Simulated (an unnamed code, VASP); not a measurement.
Cu: VASP beside the unnamed code

INCAR

```
SYSTEM = Cu
ALGO = Normal ; EDIFF = 1E-6
ENCUT = 600 ; GGA = PE
GGA_COMPAT = .False. ; ISIF = 2
ISMEAR = 0 ; LASPH = .True.
LCHARG = .True. ; LELF = .True.
LREAL = .False. ; LVHAR = .True.
LWAVE = .False. ; NBANDS = 12
NELM = 120 ; PREC = Accurate
SIGMA = 0.1
```

KPOINTS

```
k-points
0
Gamma
  8 8 8
  0 0 0
```

Contents of POSCAR:

```
Cu
1.0
   -1.4341921420      1.4341921420      1.4341921420
    1.4341921420     -1.4341921420      1.4341921420
    1.4341921420      1.4341921420     -1.4341921420
Cu
1
Direct
    0.0000000000      0.0000000000      0.0000000000
```

Input for the unnamed code:

```yaml
crystal:
  lattice:
    - [-1.434192142, 1.434192142, 1.434192142]
    - [1.434192142, -1.434192142, 1.434192142]
    - [1.434192142, 1.434192142, -1.434192142]
  atoms:
    - { symbol: Cu, position: [0.0, 0.0, 0.0] }
basis:
  ecutwfc: 420
kpoints:
  mp_grid: { grid: [8, 8, 8] }
hamiltonian:
  xc: pbe
scf:
  occupations: { method: gaussian, width: 0.1 }
output:
  forces: true
  stress: true
  eigenvalues: true
```

Alike in both runs: task single point; functional PBE; k mesh 8 × 8 × 8; occupations gaussian, width 0.1 eV; no spin polarisation.

|  | VASP | unnamed code |
| --- | --- | --- |
| version | VASP 6.6.1 | unnamed code |
| potentials or method | VASP PAW PBE potentials, release 64 (Cu) | scalar-relativistic, plane waves, PAW |
| plane-wave cutoff (eV) | 600 | 420 |
| valence electrons in the cell | 11 | 19 |

VASP gave:

| Item | Value |
| --- | --- |
| gap on the k mesh at the Fermi level (eV) | none |
| pressure (GPa) | 3.2 |

Question: Which values does the unnamed code return?

Answer: gap on the k mesh at the Fermi level (eV): none; pressure (GPa): 2.6.

A gap of «none» marks a metal or a gap that the smearing closes. VASP's potentials hold 11 valence electrons a cell and the unnamed code's 19, so a difference there can come from the potentials and not from the codes.

The k mesh is coarse, so the values compare programs but aren't converged.

Cost of the runs:

|  | VASP | unnamed code |
| --- | --- | --- |
| wall time | not given | 1.9 s |
| run on | 1 core | 2 threads |
| processor | Intel Xeon Platinum 8375C (Ice Lake) | Intel Xeon at 2.5 GHz (Skylake/Cascade Lake) |
| launch command | `mpirun -np 1 vasp_std > vasp.out` | `dft run input.yaml --threads 2 --pin off --max-ram 5120MiB --backend cpu --events-out ev --progress --plain --runs-dir out` |

Each time is that of a single run on a host shared with other jobs, which can slow it. A run may also have computed things that aren't shown. The unnamed code was a development build. These times show the scale of the cost.
